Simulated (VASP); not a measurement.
A run of VASP 6.6.1 is set up as follows.

Contents of INCAR:

```
ALGO = Normal
EDIFF = 1E-6
ENCUT = 600
GGA = PS
GGA_COMPAT = False
ISIF = 2
ISMEAR = 0
LASPH = True
LCHARG = False
LREAL = False
LWAVE = False
NBANDS = 39
NELM = 120
PREC = Accurate
SIGMA = 0.15
```

The input KPOINTS:

```
k-points
0
Gamma
  8 8 8
```

Contents of POSCAR:

```
Zr2O
1.0
    4.8002881842      0.0000000000      0.0000000000
    0.0000000000      4.8002881842      0.0000000000
    0.0000000000      0.0000000000      4.8002881842
Zr O
4 2
Direct
    0.2500000000      0.2500000000      0.7500000000
    0.7500000000      0.2500000000      0.2500000000
    0.2500000000      0.7500000000      0.2500000000
    0.7500000000      0.7500000000      0.7500000000
    0.0000000000      0.0000000000      0.0000000000
    0.5000000000      0.5000000000      0.5000000000
```

Potentials or basis: VASP PAW PBE potentials, release 64 (Zr_sv, O).

Run with:

```console
$ cat potpaw_PBE.64/Zr_sv/POTCAR potpaw_PBE.64/O/POTCAR > POTCAR
$ mpirun -np 1 vasp_std > vasp.out
```

What does it give for the pressure?

0.2 GPa.

Estimate the band gap on the k mesh.

zero (bands 30 and 31 overlap by 0.77 eV).

Caveat: the PAW data sets were made with another functional, which shifts forces and pressure a little.

Timing: the PBEsol single point behind this (6 atoms in its input) took 2.1 min (wall time) on one MPI rank of Intel Xeon 8481C. The host was shared with other jobs.
